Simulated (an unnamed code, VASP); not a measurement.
## Si: VASP beside the unnamed code

INCAR

```
  PREC = Accurate
  ENCUT = 600
  EDIFF = 1E-6
  ISMEAR = 0
  SIGMA = 0.1
  LREAL = False
  LASPH = True
  NELM = 60
  ALGO = Normal
  ISIF = 3
  LWAVE = False
  LCHARG = False
  GGA = PE
  IBRION = 2
  NSW = 90
  EDIFFG = -0.04
```

Contents of KPOINTS:

```
regular mesh
0
Gamma
  4 4 6
```

The input POSCAR:

```
Si
1.0
    3.0463239900     -6.2782738300      0.0000000000
    3.0463239900      6.2782738300      0.0000000000
    0.0000000000      0.0000000000      3.5999144900
Si
8
Direct
    0.1482151100      0.4813907700      0.0000000000
    0.8517848900      0.5186092300      0.0000000000
    0.5186092300      0.8517848900      0.0000000000
    0.4813907700      0.1482151100      0.0000000000
    0.9047290900      0.7263749900      0.5000000000
    0.0952709100      0.2736250100      0.5000000000
    0.2736250100      0.0952709100      0.5000000000
    0.7263749900      0.9047290900      0.5000000000
```

Input for the unnamed code:

```yaml
crystal:
  lattice:
    - [3.04632399, -6.27827383, 0.0]
    - [3.04632399, 6.27827383, 0.0]
    - [0.0, 0.0, 3.59991449]
  atoms:
    - { symbol: Si, position: [0.14821511, 0.48139077, 0.0] }
    - { symbol: Si, position: [0.85178489, 0.51860923, 0.0] }
    - { symbol: Si, position: [0.51860923, 0.85178489, 0.0] }
    - { symbol: Si, position: [0.48139077, 0.14821511, 0.0] }
    - { symbol: Si, position: [0.90472909, 0.72637499, 0.5] }
    - { symbol: Si, position: [0.09527091, 0.27362501, 0.5] }
    - { symbol: Si, position: [0.27362501, 0.09527091, 0.5] }
    - { symbol: Si, position: [0.72637499, 0.90472909, 0.5] }
basis:
  ecutwfc: 420
kpoints:
  mp_grid: { grid: [4, 4, 6] }
hamiltonian:
  xc: pbe
scf:
  occupations: { method: gaussian, width: 0.1 }
  lower_state_search: "off"
output:
  forces: true
  stress: true
  eigenvalues: true
relax:
  adjacent_minimum: "off"
  f_tol: 0.04
  max_steps: 70
  cell: { stress_tol: 0.4 }
```

Alike in both runs: task relaxation of cell and atoms; functional PBE; k mesh 4 × 4 × 6; occupations gaussian, width 0.1 eV; no spin polarisation.

|  | VASP | unnamed code |
| --- | --- | --- |
| version | VASP 6.6.1 | unnamed code |
| potentials or method | VASP PAW PBE potentials, release 64 (Si) | scalar-relativistic, plane waves, PAW |
| plane-wave cutoff (eV) | 600 | 420 |
| valence electrons in the cell | 32 | 32 |

```tsv
	VASP	unnamed code	unnamed code less VASP
gap on the k mesh at the Fermi level, each at its own relaxed structure (eV)	0.50	0.50	+0.005
relaxed volume (Å³/atom)	20.95	20.95	+0.001
relaxed length of the cell vector where the two differ most in proportion (Å)	7.439	7.441	+0.0017
```

Noted on VASP's run: the volume moved by over 15 %.

How long it took:

- unnamed code: 43 s of wall time on 1 thread of an Arm Neoverse V1, started by `dft run input.yaml --threads 1 --pin off --max-ram 2560MiB --backend cpu --events-out ev --progress --plain --runs-dir out`.

Each run was timed once on a shared host, so it is rough. The unnamed code's time covers its whole relaxation, of 5 steps. The unnamed code was a development build. These times show the scale of the cost.
